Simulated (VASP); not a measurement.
Runs of VASP 6.6.1 on CuO. The structure is that of space group C2/c (No. 15), or close to it. The cells are those of the table. 

```csv
task,level,potentials or basis,U,cell,k mesh,cutoff (eV),second try,grid for exact exchange (PRECFOCK),share of exact exchange,screening parameter,gap on the mesh (eV),pressure (GPa),relaxed volume (Å³/atom),largest force (eV/Å)
single point,revPBE,"VASP PAW PBE potentials, release 64 (Cu_sv_GW, O)",-,"a = 2.861, b = 2.861, c = 5.059 Å, angles 97.7, 97.7, 72.3°, 4 atoms",10 × 10 × 5,820,-,-,-,-,none,17.5,-,0.07
relaxation of cell and atoms,PBEsol,"VASP PAW PBE potentials, release 64 (Cu, O)",-,"relaxed to 30 GPa from a = 2.900, b = 2.900, c = 5.129 Å, angles 97.7, 97.7, 72.3°, 4 atoms",10 × 10 × 5,800,not_converged,-,-,-,none,29.9,-,-
single point,HSE06,"VASP PAW PBE potentials, release 64 (Cu, O)",-,"a = 2.900, b = 2.900, c = 5.129 Å, angles 97.7, 97.7, 72.3°, 4 atoms",6 × 6 × 4,520,-,Normal,0.25,0.2079 1/Å,none,(c),-,0.26
relaxation of cell and atoms,PBEsol+U,"VASP PAW PBE potentials, release 64 (Cu, O)",Cu d U = 5.3 eV,"relaxed from a = 2.900, b = 2.900, c = 5.129 Å, angles 97.7, 97.7, 72.3°, 4 atoms",10 × 10 × 5,600,-,-,-,-,none,0.1,10.40,-
single point,PBEsol+U,"VASP PAW PBE potentials, release 64 (Cu, O)",Cu d U = 8.0 eV,"a = 2.900, b = 2.900, c = 5.129 Å, angles 97.7, 97.7, 72.3°, 4 atoms",10 × 10 × 5,520,-,-,-,-,none,-8.6,-,0.28
single point,revPBE,"VASP PAW PBE potentials, release 64 (Cu_sv_GW, O)",-,"a = 2.920, b = 2.920, c = 5.163 Å, angles 97.7, 97.7, 72.3°, 4 atoms",10 × 10 × 5,820,-,-,-,-,none,(b),-,0.27
single point,PBEsol+U,"VASP PAW PBE potentials, release 64 (Cu_sv_GW, O)",Cu d U = 8.0 eV,"a = 2.900, b = 2.900, c = 5.129 Å, angles 97.7, 97.7, 72.3°, 4 atoms",10 × 10 × 5,820,-,-,-,-,none,-5.0,-,0.21
single point,BLYP,"VASP PAW PBE potentials, release 64 (Cu_sv_GW, O)",-,"a = 2.881, b = 2.881, c = 5.094 Å, angles 97.7, 97.7, 72.3°, 4 atoms",10 × 10 × 5,820,-,-,-,-,none,(d),-,0.13
single point,RPBE+D3(BJ),"VASP PAW PBE potentials, release 64 (Cu_sv_GW, O)",-,"a = 2.920, b = 2.920, c = 5.163 Å, angles 97.7, 97.7, 72.3°, 4 atoms",10 × 10 × 5,820,-,-,-,-,none,(a),-,0.19
single point,PBEsol,"VASP PAW PBE potentials, release 64 (Cu_sv_GW, O)",-,"a = 2.900, b = 2.900, c = 5.129 Å, angles 97.7, 97.7, 72.3°, 4 atoms",8 × 8 × 6,820,-,-,-,-,none,-3.4,-,0.36
single point,PBEsol+U,"VASP PAW PBE potentials, release 64 (Cu, O)",Cu d U = 6.0 eV,"a = 2.900, b = 2.900, c = 5.129 Å, angles 97.7, 97.7, 72.3°, 4 atoms",10 × 10 × 5,520,-,-,-,-,none,-6.8,-,0.28
relaxation of cell and atoms,LDA,"VASP PAW LDA potentials, release 64 (Cu_sv_GW, O)",-,"relaxed from a = 2.900, b = 2.900, c = 5.129 Å, angles 97.7, 97.7, 72.3°, 4 atoms",10 × 10 × 5,820,-,-,-,-,none,0.0,10.15,-
```

Alike in all rows: no spin polarisation; smearing fermi-dirac 0.05 eV.

Question: Estimate the missing entries.

Answer: (a) -15.6; (b) 5.3; (c) 0.7; (d) 16.3.

Caveats: some runs use coarse meshes; the PAW data sets were made with another functional, which shifts forces and pressure a little (at least some runs); semilocal functionals often make such compounds metallic where correlation or magnetic order opens a gap, which also shifts bond lengths (at least some runs); U without spin polarisation on a metal has little footing (at least some runs); the cell stands under tension (at least some runs); the cell stands under pressure (at least some runs); the cell is relaxed towards a set pressure, so the run minimises the enthalpy, not the energy (at least some runs); the volume moved by over 15 % at a fixed basis, so the end points are rough (at least some runs).

A gap of «none» marks levels without a gap at the run's occupations.

The runs don't all hold the same shells in valence.

Run times: 12 timed runs behind this (inputs of 4 atoms) took 53 s to 67 min of wall time each (median 6.1 min), on 1 to 4 MPI ranks of various AMD EPYC and Intel Xeon processors. For example: PBEsol+U single point (3 runs), 53 s to 3 min each on one MPI rank; revPBE single point (2 runs), 2.9 to 6.2 min each on one MPI rank; RPBE+D3(BJ) single point, 6 min on one MPI rank; PBEsol cell relaxation, 24 min on 4 MPI ranks; HSE06 single point, 30 min on 4 MPI ranks; LDA cell relaxation, 67 min on one MPI rank. Launch command of the longest: `mpirun -np 1 vasp_std > vasp.out`. The times give a sense of scale, and aren't a controlled comparison. The hosts were shared, so the times are rough.
